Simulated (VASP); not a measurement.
LiNbO3: single point with PBE

Crystal: LiNbO3.

```
CELL_PARAMETERS angstrom
2.60600 1.50457 4.78533
-2.60600 1.50457 4.78533
0.00000 -3.00915 4.78533
ATOMIC_POSITIONS crystal
Li 0.35648 0.35648 0.35648
Li 0.64352 0.64352 0.64352
Nb 0.14395 0.14395 0.14395
Nb 0.85605 0.85605 0.85605
O 0.56181 0.95517 0.21626
O 0.21626 0.56181 0.95517
O 0.95517 0.21626 0.56181
O 0.43819 0.04483 0.78374
O 0.78374 0.43819 0.04483
O 0.04483 0.78374 0.43819
```

- Program: VASP 6.6.1
- Task: single point
- Functional: PBE
- Potentials or basis: VASP PAW PBE potentials, release 64 (Li_sv, Nb_sv, O)
- Cutoff: 520 eV
- k mesh: 7 × 7 × 7
- Occupations: fermi-dirac, width 0.02 eV
- Spin: no spin polarisation

```
Largest force          : 0.008 eV/Å
Band gap on the k mesh : 3.98 eV
```

Forces in eV/Å, atoms in the order of the input:
```
Li   0.000  0.000  0.005
Li   0.000  0.000 -0.005
Nb   0.000  0.000 -0.005
Nb   0.000  0.000  0.005
O    0.007 -0.003  0.003
O   -0.001  0.008  0.003
O   -0.006 -0.005  0.003
O   -0.007  0.003 -0.003
O    0.001 -0.008 -0.003
O    0.006  0.005 -0.003
```

Levels at points of the mesh, in eV from the valence-band top:
| k point | band 31 | band 32 | band 33 | band 34 | band 35 | band 36 | band 37 | band 38 |
| --- | --- | --- | --- | --- | --- | --- | --- | --- |
| (0.00, 0.00, 0.00) | -0.50 | -0.33 | -0.20 | -0.20 | 4.39 | 4.71 | 4.84 | 4.84 |

Run time: 13 min on 1 thread of Intel Xeon 8259CL, with other jobs on the host, peak memory 0.41 GiB.

Caveat: an odd mesh through Γ misses points on the zone boundary, where band edges can lie.
